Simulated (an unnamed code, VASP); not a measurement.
**ScAl2Ge6: VASP beside the unnamed code**

The input INCAR:

```
PREC = Accurate
ENCUT = 500
EDIFF = 1E-6
ISMEAR = 0
SIGMA = 0.1
LREAL = False
LASPH = True
NELM = 200
ALGO = Normal
ISIF = 2
LWAVE = False
LCHARG = True
LMAXMIX = 4
LDAU = True
LDAUTYPE = 2
LDAUL = 2 -1 -1
LDAUU = 8 0 0
LDAUJ = 0 0 0
LDAUPRINT = 1
GGA = PE
LELF = True
LVHAR = True
NBANDS = 60
GGA_COMPAT = False
```

The input KPOINTS:

```
Automatic mesh
0
Gamma
  8 8 8
```

POSCAR

```
ScAl2Ge6
1.0
    0.0000000000      4.5885261861      4.5885261861
    4.5885261861      0.0000000000      4.5885261861
    4.5885261861      4.5885261861      0.0000000000
Sc Al Ge
1 2 6
Direct
    0.0000000000      0.0000000000      0.0000000000
    0.7500000000      0.7500000000      0.7500000000
    0.2500000000      0.2500000000      0.2500000000
    0.7067303151      0.7067303151      0.2932696849
    0.2932696849      0.7067303151      0.2932696849
    0.7067303151      0.2932696849      0.2932696849
    0.7067303151      0.2932696849      0.7067303151
    0.2932696849      0.7067303151      0.7067303151
    0.2932696849      0.2932696849      0.7067303151
```

Input for the unnamed code:

```yaml
crystal:
  lattice:
    - [0.0, 4.5885261861, 4.5885261861]
    - [4.5885261861, 0.0, 4.5885261861]
    - [4.5885261861, 4.5885261861, 0.0]
  atoms:
    - { symbol: Sc, position: [0.0, 0.0, 0.0] }
    - { symbol: Al, position: [0.75, 0.75, 0.75] }
    - { symbol: Al, position: [0.25, 0.25, 0.25] }
    - { symbol: Ge, position: [0.7067303151, 0.7067303151, 0.2932696849] }
    - { symbol: Ge, position: [0.2932696849, 0.7067303151, 0.2932696849] }
    - { symbol: Ge, position: [0.7067303151, 0.2932696849, 0.2932696849] }
    - { symbol: Ge, position: [0.7067303151, 0.2932696849, 0.7067303151] }
    - { symbol: Ge, position: [0.2932696849, 0.7067303151, 0.7067303151] }
    - { symbol: Ge, position: [0.2932696849, 0.2932696849, 0.7067303151] }
basis:
  ecutwfc: 420
kpoints:
  mp_grid: { grid: [8, 8, 8] }
hamiltonian:
  xc: pbe
  hubbard: { sites: [{ species: Sc, l: d, u_eff: 8.0 }], double_counting: fll }
scf:
  occupations: { method: gaussian, width: 0.1 }
output:
  forces: true
  eigenvalues: true
  stress: true
```

Alike in both runs: task single point; functional PBE; k mesh 8 × 8 × 8; occupations gaussian, width 0.1 eV; no spin polarisation; Hubbard terms Sc d U = 8.0 eV.

```csv
,VASP,unnamed code
version,VASP 6.6.1,unnamed code
potentials or method,"VASP PAW PBE potentials, release 64 (Sc_sv, Al, Ge_d)","scalar-relativistic, plane waves, PAW"
plane-wave cutoff (eV),500,420
valence electrons in the cell,101,101
```

```csv
,VASP,unnamed code,unnamed code less VASP
gap on the k mesh at the Fermi level (eV),none,none,-
pressure (GPa),2.2,2.6,+0.38
rms of the force components (eV/Å),0.251,0.283,+0.0321
```

The programs project onto different local orbitals, so the same U acts differently, and such runs can settle in different states. Atom by atom the forces differ by 0.032 eV/Å (rms over components). A gap of «none» marks a metal or a gap that the smearing closes. The unnamed code's warnings: filled band counts differ across k points.

Time and hardware:

- unnamed code: 56 s of wall time on 1 thread of an Arm Neoverse N1, started by `dft run input.yaml --threads 1 --pin off --max-ram 2048MiB --backend cpu --events-out ev --progress --plain --runs-dir out`.

Each time is that of a single run on a host shared with other jobs, which can slow it. A run may also have computed things that aren't shown. The unnamed code was a development build. These times show the scale of the cost.
